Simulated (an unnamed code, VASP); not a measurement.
## One calculation of Zn, two programs

The input INCAR:

```
  ALGO = Fast
  EDIFF = 1E-6
  ENCUT = 520
  GGA = PE
  ISIF = 2
  ISMEAR = 0
  LASPH = True
  LCHARG = False
  LREAL = False
  LWAVE = False
  NBANDS = 19
  NELM = 60
  PREC = Accurate
  SIGMA = 0.15
```

File KPOINTS:

```
k-points
0
Gamma
  24 24 10
```

Contents of POSCAR:

```
Zn
1.0
    2.7847139656      0.0000000000      0.0000000000
   -1.3923569828      2.4116330365      0.0000000000
    0.0000000000      0.0000000000      4.9467000000
Zn
2
Direct
    0.3333333333      0.6666666667      0.2500000000
    0.6666666667      0.3333333333      0.7500000000
```

Input for the unnamed code:

```yaml
crystal:
  lattice:
    - [2.7847139656, 0.0, 0.0]
    - [-1.3923569828, 2.4116330365, 0.0]
    - [0.0, 0.0, 4.9467]
  atoms:
    - { symbol: Zn, position: [0.3333333333, 0.6666666667, 0.25] }
    - { symbol: Zn, position: [0.6666666667, 0.3333333333, 0.75] }
basis:
  ecutwfc: 420
kpoints:
  mp_grid: { grid: [24, 24, 10] }
hamiltonian:
  xc: pbe
scf:
  occupations: { method: gaussian, width: 0.15 }
output:
  forces: true
  stress: true
  eigenvalues: true
```

Change from the starting cell: strain +0.0450 x Voigt [1, 1, 0, 0, 0, 0], atoms carried along.

Alike in both runs: task single point; functional PBE; k mesh 24 × 24 × 10; occupations gaussian, width 0.15 eV; no spin polarisation.

|  | VASP | unnamed code |
| --- | --- | --- |
| version | VASP 6.6.1 | unnamed code |
| potentials or method | VASP PAW PBE potentials, release 64 (Zn) | scalar-relativistic, plane waves, PAW |
| plane-wave cutoff (eV) | 520 | 420 |
| valence electrons in the cell | 24 | 24 |

|  | VASP | unnamed code | unnamed code less VASP |
| --- | --- | --- | --- |
| gap on the k mesh at the Fermi level (eV) | none | none | - |
| pressure (GPa) | -5.4 | -5.6 | -0.17 |
| traceless stress, the component that is largest in VASP (GPa) | 1.34 | 1.42 | +0.076 |

A gap of «none» marks a metal or a gap that the smearing closes. The functional is the same, so the differences come from potentials, cutoffs and numerics.

Cost of the runs:

- unnamed code: 9.7 s of wall time on 1 thread of an Arm Neoverse V1, started by `dft run input.yaml --threads 1 --pin off --max-ram 2560MiB --backend cpu --events-out ev --progress --plain --runs-dir out`.

Each run was timed once on a host shared with other jobs, which can slow it. A run may also have computed things that aren't shown. The unnamed code was a development build.
